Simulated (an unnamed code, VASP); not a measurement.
## One calculation of SnSe, two programs

```xyz
2
Lattice="0.0000 2.8839 2.8839 2.8839 0.0000 2.8839 2.8839 2.8839 0.0000" Properties=species:S:1:pos:R:3 pbc="T T T"
Sn    0.0000    0.0000    0.0000
Se    2.8839    2.8839    2.8839
```

Change from the starting cell: volume scaled by 0.88, PAW files.

Alike in both runs: task single point; functional r2SCAN; k mesh 12 × 12 × 12; occupations fermi-dirac, width 0.1 eV; no spin polarisation.

|  | VASP | unnamed code |
| --- | --- | --- |
| version | VASP 6.6.1 | unnamed code |
| potentials or method | VASP PAW PBE potentials, release 64 (Sn_d, Se) | PAW with the unnamed code's default frozen-core files, scalar-relativistic |
| plane-wave cutoff (eV) | 520 | 500 |
| valence electrons in the cell | 20 | 30 |

```tsv
	VASP	unnamed code	unnamed code less VASP
pressure (GPa)	8.9	8.9	-0.05
```

VASP's potentials were made for PBE, not for r2SCAN. With one functional, cell and mesh, what is left measures potentials, basis and numerics. VASP's potentials hold 20 valence electrons a cell and the unnamed code's 30, so a difference there can come from the potentials and not from the codes.

Run times:

|  | VASP | unnamed code |
| --- | --- | --- |
| wall time | not given | 5.3 s |
| run on | 1 core | 1 thread |
| processor | Intel Xeon 6975P-C (Granite Rapids) | Intel Xeon 6975P-C (Granite Rapids) |
| launch command | `mpirun -np 1 vasp_std > vasp.out` | `dft run input.yaml --threads 1 --pin off --max-ram 2048MiB --backend cpu --events-out ev --progress --plain --runs-dir out` |

Each run was timed once on a shared host, so it is rough. A run may also have computed things that aren't shown. The unnamed code was a development build. These times show the scale of the cost.
